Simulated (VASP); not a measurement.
Here is a VASP 6.6.1 calculation.

The input INCAR:

```
PREC = Accurate
ENCUT = 520
EDIFF = 1E-8
ISMEAR = -1
SIGMA = 0.02
LREAL = Auto
LASPH = T
NELM = 100
ALGO = Fast
ISIF = 2
LWAVE = F
LCHARG = F
GGA = PE
LEFG = T
NBANDS = 109
```

The input KPOINTS:

```
regular mesh
0
Gamma
  3 3 3
```

Contents of POSCAR:

```
Cs4PbCl6
1.0
    6.6256488129      3.8253201257      5.5823007404
   -6.6256488129      3.8253201257      5.5823007404
    0.0000000000     -7.6506402514      5.5823007404
Cs Pb Cl
8 2 12
Direct
    0.2500000000      0.2500000000      0.2500000000
    0.7500000000      0.7500000000      0.7500000000
    0.6228121300      0.2500000000      0.8771878700
    0.8771878700      0.6228121300      0.2500000000
    0.2500000000      0.8771878700      0.6228121300
    0.1228121300      0.3771878700      0.7500000000
    0.7500000000      0.1228121300      0.3771878700
    0.3771878700      0.7500000000      0.1228121300
    0.5000000000      0.5000000000      0.5000000000
    0.0000000000      0.0000000000      0.0000000000
    0.5622241400      0.4263512500      0.2088047400
    0.2088047400      0.5622241400      0.4263512500
    0.4263512500      0.2088047400      0.5622241400
    0.0622241400      0.7088047400      0.9263512500
    0.9263512500      0.0622241400      0.7088047400
    0.7088047400      0.9263512500      0.0622241400
    0.4377758600      0.5736487500      0.7911952600
    0.7911952600      0.4377758600      0.5736487500
    0.5736487500      0.7911952600      0.4377758600
    0.9377758600      0.2911952600      0.0736487500
    0.0736487500      0.9377758600      0.2911952600
    0.2911952600      0.0736487500      0.9377758600
```

Potentials or basis: VASP PAW PBE potentials, release 64 (Cs_sv, Pb_d, Cl).

The run is started by

```bash
$ cat potpaw_PBE.64/Cs_sv/POTCAR potpaw_PBE.64/Pb_d/POTCAR potpaw_PBE.64/Cl/POTCAR > POTCAR
$ mpirun -np 1 vasp_std > vasp.out
```

Task: What does it give for the band gap on the k mesh?

Result: 4.27 eV.

Task: What does it give for the pressure?

Result: 0.6 GPa.

Task: Estimate the largest force.

Result: 0.048 eV/Å.

Forces on the atoms (eV/Å):
```
Cs   0.000  0.000  0.000
Cs   0.000  0.000  0.000
Cs  -0.004 -0.007  0.000
Cs   0.009  0.000  0.000
Cs  -0.004  0.007  0.000
Cs  -0.009  0.000  0.000
Cs   0.004 -0.007  0.000
Cs   0.004  0.007  0.000
Pb   0.000  0.000  0.000
Pb   0.000  0.000  0.000
Cl   0.008  0.033 -0.034
Cl  -0.033 -0.010 -0.034
Cl   0.025 -0.024 -0.034
Cl   0.033 -0.010 -0.034
Cl  -0.008  0.033 -0.034
Cl  -0.025 -0.024 -0.034
Cl  -0.008 -0.033  0.034
Cl   0.033  0.010  0.034
Cl  -0.025  0.024  0.034
Cl  -0.033  0.010  0.034
Cl   0.008 -0.033  0.034
Cl   0.025  0.024  0.034
```

Caveat: without QUAD_EFG the Cq values of the log hold for a quadrupole moment of 1 mb, not for the nuclei; spin-orbit coupling is left out, which moves the levels of the heavy elements; an odd mesh through Γ misses points on the zone boundary, where band edges can lie.

Timing: the VASP run behind this (22 atoms in its input) needed 15 min of wall time on one MPI rank of AMD EPYC 9R45 (Zen 5). The host was shared, so the time is rough.
